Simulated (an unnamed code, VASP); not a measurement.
**Ge: VASP beside the unnamed code**

```
Ge
1.0
    -2.60330    2.60330    1.42324
     2.60330   -2.60330    1.42324
     2.60330    2.60330   -1.42324
Ge
2
Direct
  0.25000 0.75000 0.50000
  0.50000 0.50000 0.00000
```

Alike in both runs: task relaxation of cell and atoms; functional PBE; k mesh 16 × 16 × 16; occupations fermi-dirac, width 0.15 eV; no spin polarisation.

```csv
,VASP,unnamed code
version,VASP 6.6.1,unnamed code
potentials or method,"VASP PAW PBE potentials, release 64 (Ge_d)","scalar-relativistic, plane waves, PAW"
plane-wave cutoff (eV),600,420
valence electrons in the cell,28,28
```

```tsv
	VASP	unnamed code	unnamed code less VASP
gap on the k mesh at the Fermi level, each at its own relaxed structure (eV)	none	none	-
relaxed volume (Å³/atom)	19.35	19.34	-0.015
relaxed length of the cell vector where the two differ most in proportion (Å)	3.952	3.951	-0.0011
```

A gap of «none» marks a metal or a gap that the smearing closes.

Cost of the runs:

- unnamed code: 57 s of wall time on 4 threads of an Intel Xeon at 2.5 GHz (Skylake/Cascade Lake), started by `dft run input.yaml --threads 4 --pin off --max-ram 10240MiB --backend cpu --events-out ev --progress --plain --runs-dir out`.

Each run was timed once on a shared host, so it is rough. The unnamed code's time covers its whole relaxation, of 5 steps. The unnamed code was a development build. These times show the scale of the cost.
